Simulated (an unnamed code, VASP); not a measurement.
**One calculation of P5C, two programs**

File INCAR:

```
ALGO     = Normal         # electronic algorithm
EDIFF    = 1E-7           # SCF threshold, eV
ENCUT    = 520            # plane-wave cutoff, eV
GGA      = PE             # functional
ISIF     = 2              # what is computed and relaxed
ISMEAR   = 0              # smearing method
LASPH    = T              # aspherical terms in the spheres
LCHARG   = F              # write CHGCAR
LREAL    = F              # projectors in reciprocal space
LWAVE    = F              # write WAVECAR
NBANDS   = 24             # bands
NELM     = 60             # most SCF steps
PREC     = Accurate       # precision mode
SIGMA    = 0.1            # smearing width, eV
```

The input KPOINTS:

```
k-points
0
Gamma
  6 6 4
```

Contents of POSCAR:

```
P5C
1.0
    5.7262805900      0.0000000000      0.0000000000
   -2.8631402900      4.9591044600      0.0000000000
    0.0000000000      0.0000000000      5.3045901700
P C
5 1
Direct
    0.0000000000      0.6714212300      0.0000000000
    0.6714212300      0.0000000000      0.0000000000
    0.3285787700      0.3285787700      0.0000000000
    0.6666666700      0.3333333300      0.5000000000
    0.3333333300      0.6666666700      0.5000000000
    0.0000000000      0.0000000000      0.5000000000
```

Input for the unnamed code:

```yaml
crystal:
  lattice:
    - [5.72628059, 0.0, 0.0]
    - [-2.86314029, 4.95910446, 0.0]
    - [0.0, 0.0, 5.30459017]
  atoms:
    - { symbol: P, position: [0.0, 0.67142123, 0.0] }
    - { symbol: P, position: [0.67142123, 0.0, 0.0] }
    - { symbol: P, position: [0.32857877, 0.32857877, 0.0] }
    - { symbol: P, position: [0.66666667, 0.33333333, 0.5] }
    - { symbol: P, position: [0.33333333, 0.66666667, 0.5] }
    - { symbol: C, position: [0.0, 0.0, 0.5] }
basis:
  ecutwfc: 420
kpoints:
  mp_grid: { grid: [6, 6, 4] }
hamiltonian:
  xc: pbe
scf:
  occupations: { method: gaussian, width: 0.1 }
  lower_state_search: "off"
output:
  forces: true
  stress: true
  eigenvalues: true
```

Change from the starting cell: species swapped into the LiMg5 type (P-62m, No. 189).

Alike in both runs: task single point; functional PBE; k mesh 6 × 6 × 4; occupations gaussian, width 0.1 eV; no spin polarisation.

|  | VASP | unnamed code |
| --- | --- | --- |
| version | VASP 6.6.1 | unnamed code |
| potentials or method | VASP PAW PBE potentials, release 64 (P, C) | scalar-relativistic, plane waves, PAW |
| plane-wave cutoff (eV) | 520 | 420 |
| valence electrons in the cell | 29 | 29 |

```tsv
	VASP	unnamed code	unnamed code less VASP
gap on the k mesh at the Fermi level (eV)	none	none	-
pressure (GPa)	-17.8	-17.7	+0.02
traceless stress, the component that is largest in VASP (GPa)	1.64	1.64	+0.001
rms of the force components (eV/Å)	0.054	0.054	0.0000
```

Atom by atom the forces differ by 0.000 eV/Å (rms over components). A gap of «none» marks a metal or a gap that the smearing closes. The functional is the same, so the differences come from potentials, cutoffs and numerics.

Cost of the runs:

- unnamed code: 6.1 s of wall time on 1 thread of an Arm Neoverse V1, started by `dft run input.yaml --threads 1 --pin off --max-ram 2560MiB --backend cpu --events-out ev --progress --plain --runs-dir out`.

Each time is that of a single run on a shared host, so it is rough. A run may also have computed things that aren't shown. The unnamed code was a development build. These times show the scale of the cost.
